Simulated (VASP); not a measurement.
A run of VASP 6.6.1 is set up as follows.

Contents of INCAR:

```
  PREC = Accurate
  ENCUT = 400
  EDIFF = 1E-6
  ISMEAR = 0
  SIGMA = 0.1
  LREAL = False
  LASPH = True
  NELM = 200
  ALGO = Normal
  ISIF = 2
  LWAVE = False
  LCHARG = True
  ISPIN = 2
  MAGMOM = 0 0 0 1
  LORBIT = 11
  LMAXMIX = 4
  LDIPOL = True
  IDIPOL = 3
  DIPOL = 0.5 0.5 0.298
  GGA = PE
  IVDW = 12
  LELF = True
  LVHAR = True
  LVACPOTAV = True
  NBANDS = 24
  GGA_COMPAT = False
  NELMDL = -8
```

Contents of KPOINTS:

```
Automatic mesh
0
Gamma
  9 9 1
```

POSCAR

```
TiHSe2
1.0
    3.4841060086      0.0000000000      0.0000000000
   -1.7420530043      3.0173243129      0.0000000000
    0.0000000000      0.0000000000     20.1284963018
Ti Se H
1 2 1
Direct
    0.0000000000      0.0000000000      0.2764363551
    0.3333333333      0.6666666667      0.3541494702
    0.6666666667      0.3333333333      0.1987232399
    0.6666666667      0.3333333333      0.3635888241
```

Potentials or basis: VASP PAW PBE potentials, release 64 (Ti_sv, Se, H).

Launch:

```console
$ cat potpaw_PBE.64/Ti_sv/POTCAR potpaw_PBE.64/Se/POTCAR potpaw_PBE.64/H/POTCAR > POTCAR
$ mpirun -np 1 vasp_std > vasp.out
```

Problem. Predict the dispersion energy per atom.

Solution. -0.258 eV.

Problem. What does it give for the largest force?

Solution. 2.263 eV/Å.

Problem. Predict the site moments.

Solution. Ti +0.14; Se +0.00, -0.00; H -0.00 μB.

Problem. What does it give for the net moment?

Solution. 0.17 μB per cell.

Forces in eV/Å, atoms in the order of the input:
```
Ti   0.000  0.000 -1.685
Se   0.000  0.000  2.263
Se   0.000  0.000  0.228
H    0.000  0.000 -0.807
```

Cost: the PBE+D3(BJ) single point behind this (4 atoms in its input) took 6.2 min (wall time) on one MPI rank of Intel Xeon 8259CL. The host was shared with other jobs.
